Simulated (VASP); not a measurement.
Wanted: the native input for a VASP 6.6.1 run.

- Task: relaxation of the atoms
- Functional: PBEsol
- Dispersion: D4
- Potentials or basis: VASP PAW PBE potentials, release 64 (Zr_sv, Se, W_sv)
- Cutoff: 450 eV
- k mesh: 12 × 12 × 1
- Occupations: methfessel-paxton, width 0.1 eV
- Spin: no spin polarisation
- Dipole correction: yes
- Atoms held fixed (from 0): [0]
- Further INCAR settings: ALGO = Normal; EDIFF = 1e-07; NELMDL = -8; IBRION = 2; EDIFFG = -0.02; NSW = 80

The structure of Zr3WSe2 (an interface model) lies in POSCAR:

```
Zr3WSe2
1.0
    3.2499139867      0.0000000000      0.0000000000
   -1.6249569934      2.8145080726      0.0000000000
    0.0000000000      0.0000000000     25.3512758847
Zr Se W
3 2 1
Selective dynamics
Direct
    0.3333333333      0.6666666667      0.2761202249  F F F
    0.6666666667      0.3333333333      0.3699038800  T T T
    0.3333333333      0.6666666667      0.4682993271  T T T
    0.6666666667      0.3333333333      0.5485255759  T T T
    0.6666666667      0.3333333333      0.6840162741  T T T
    0.3333333333      0.6666666667      0.6179613518  T T T
```

One way to write it, as run:

INCAR

```
SYSTEM = Zr3WSe2
PREC = Accurate ; ENCUT = 450
EDIFF = 1E-7 ; ISMEAR = 1
SIGMA = 0.1 ; LREAL = .FALSE.
LASPH = .TRUE. ; NELM = 120
ALGO = Normal ; ISIF = 2
LWAVE = .FALSE. ; LCHARG = .FALSE.
LDIPOL = .TRUE. ; IDIPOL = 3
DIPOL = 0.5 0.5 0.494 ; GGA = PS
IVDW = 13 ; IBRION = 2
NSW = 80 ; EDIFFG = -0.02
GGA_COMPAT = .FALSE. ; NELMIN = 4
NELMDL = -8
```

KPOINTS

```
Automatic mesh
0
G
  12 12 1
  0 0 0
```

Potentials or basis: VASP PAW PBE potentials, release 64 (Zr_sv, Se, W_sv).

Launch:

```console
$ cat potpaw_PBE.64/Zr_sv/POTCAR potpaw_PBE.64/Se/POTCAR potpaw_PBE.64/W_sv/POTCAR > POTCAR
$ mpirun -np 1 vasp_std > vasp.out
```

Results of the run:

```yaml
Energy_gained_by_relaxing: 0.3 meV/atom
Ionic_steps: 5
Band_gap_on_the_k_mesh: zero (bands 31 and 32 overlap by 0.79 eV)
Dispersion_energy_per_atom: -0.178 eV
```

Caveat: spin-orbit coupling is left out, which moves the levels of the heavy elements.

It took 6.2 min on 1 thread of Intel(R) Xeon(R) 6975P-C (Granite Rapids), with other jobs on the host, peak memory 0.39 GiB.
